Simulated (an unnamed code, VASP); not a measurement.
## PbSe2: VASP beside the unnamed code

File INCAR:

```
  PREC = Accurate
  ENCUT = 500
  EDIFF = 1E-6
  ISMEAR = -1
  SIGMA = 0.03
  LREAL = False
  LASPH = True
  NELM = 120
  ALGO = Normal
  ISIF = 2
  LWAVE = False
  LCHARG = False
  GGA = PE
  NBANDS = 20
  GGA_COMPAT = False
```

KPOINTS

```
Automatic mesh
0
Gamma
  9 9 9
```

The input POSCAR:

```
PbSe2
1.0
    0.0000000000      3.5618365266      3.5618365266
    3.5618365266      0.0000000000      3.5618365266
    3.5618365266      3.5618365266      0.0000000000
Pb Se
1 2
Direct
    0.0000000000      0.0000000000      0.0000000000
    0.2500000000      0.2500000000      0.2500000000
    0.7500000000      0.7500000000      0.7500000000
```

Input for the unnamed code:

```yaml
crystal:
  lattice:
    - [0.0, 3.5618365266, 3.5618365266]
    - [3.5618365266, 0.0, 3.5618365266]
    - [3.5618365266, 3.5618365266, 0.0]
  atoms:
    - { symbol: Pb, position: [0.0, 0.0, 0.0] }
    - { symbol: Se, position: [0.25, 0.25, 0.25] }
    - { symbol: Se, position: [0.75, 0.75, 0.75] }
kpoints:
  mp_grid: { grid: [9, 9, 9] }
  band_path:
    path:
      - [0.0, 0.0, 0.0]
      - [0.5, 0.0, 0.5]
      - [0.625, 0.25, 0.625]
      - [0.375, 0.375, 0.75]
      - [0.0, 0.0, 0.0]
      - [0.5, 0.5, 0.5]
      - [0.5, 0.25, 0.75]
      - [0.5, 0.0, 0.5]
    npoints: 8
scf:
  occupations: { method: fermi_dirac, width: 0.03 }
hamiltonian:
  xc: pbe
  pseudopotentials: { kind: all_electron, lapw: { basis_error: 0.001 } }
output:
  forces: true
  stress: true
  eigenvalues: true
  populations: true
  dos: { projected: true, de: 0.2, e_range: [-14, 8] }
```

Alike in both runs: task single point; functional PBE; k mesh 9 × 9 × 9; occupations fermi-dirac, width 0.03 eV; no spin polarisation.

```csv
,VASP,unnamed code
version,VASP 6.6.1,unnamed code
potentials or method,"VASP PAW PBE potentials, release 64 (Pb_d, Se), cutoff 500 eV","all-electron LAPW, scalar-relativistic"
```

|  | VASP | unnamed code | unnamed code less VASP |
| --- | --- | --- | --- |
| pressure (GPa) | 0.0 | 0.0 | 0.00 |

The unnamed code ran all-electron here, and VASP with PAW potentials.

Spin-orbit coupling is off throughout.
